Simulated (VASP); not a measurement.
Input of a VASP 6.6.1 run:

The input INCAR:

```
PREC = Accurate ; ENCUT = 600
EDIFF = 1E-6 ; ISMEAR = 0
SIGMA = 0.02 ; LREAL = F
LASPH = T ; NELM = 120
ALGO = Normal ; ISIF = 2
LWAVE = F ; LCHARG = F
NBANDS = 16 ; GGA_COMPAT = F
```

Contents of KPOINTS:

```
Automatic mesh
0
Gamma
  10 10 10
```

The input POSCAR:

```
GaN
1.0
    0.0000000000      2.2277008278      2.2277008278
    2.2277008278      0.0000000000      2.2277008278
    2.2277008278      2.2277008278      0.0000000000
Ga N
1 1
Direct
    0.0000000000      0.0000000000      0.0000000000
    0.2500000000      0.2500000000      0.2500000000
```

Potentials or basis: VASP PAW LDA potentials, release 64 (Ga_d, N).

The run is started by

```sh
$ cat potpaw_LDA.64/Ga_d/POTCAR potpaw_LDA.64/N/POTCAR > POTCAR
$ mpirun -np 1 vasp_std > vasp.out
```

Estimate the pressure.

1.0 GPa.

What does it give for the band gap on the k mesh?

1.97 eV.

Timing: the LDA single point behind this (2 atoms in its input) took 17 s of wall time on one MPI rank of Intel Xeon 8481C. The host was shared, so the time is rough.
